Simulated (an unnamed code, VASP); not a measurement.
## One calculation of Li2O, two programs

```
Li O
1.0
     0.00000    2.25509    2.25509
     2.25509    0.00000    2.25509
     2.25509    2.25509    0.00000
Li O
2 1
Direct
  0.25575 0.24425 0.24425
  0.75575 0.74425 0.74425
  0.99501 0.00499 0.00499
```

Change from the starting cell: mode 4 frozen in at -0.027 Å, equal normal strain along x, y and z -0.0250.

Alike in both runs: task single point; functional PBE; k mesh 8 × 8 × 8; occupations gaussian, width 0.05 eV; no spin polarisation.

```csv
,VASP,unnamed code
version,VASP 6.6.1,unnamed code
potentials or method,"VASP PAW PBE potentials, release 64 (Li_sv, O), cutoff 750 eV","scalar-relativistic, plane waves, PAW"
valence electrons in the cell,12,12
```

VASP gave:

* gap on the k mesh at the Fermi level (eV): 5.11
* least direct gap on the mesh (eV): 5.81
* pressure (GPa): 6.9
* traceless stress, the component that is largest in VASP (GPa): -0.11
* rms of the force components (eV/Å): 0.133

Problem. What did the unnamed code give for the same quantities?

Solution. gap on the k mesh at the Fermi level (eV): 5.12; least direct gap on the mesh (eV): 5.81; pressure (GPa): 7.1; traceless stress, the component that is largest in VASP (GPa): -0.10; rms of the force components (eV/Å): 0.127.

Atom by atom the forces differ by 0.005 eV/Å (rms over components).

Run times:

- unnamed code: 1.4 s of wall time on 1 thread of an Arm Neoverse V2, started by `dft run input.yaml --threads 1 --pin off --max-ram 2048MiB --backend cpu --events-out ev --progress --plain --runs-dir out`.

Each time is that of a single run on a host shared with other jobs, which can slow it. A run may also have computed things that aren't shown. The unnamed code was a development build.
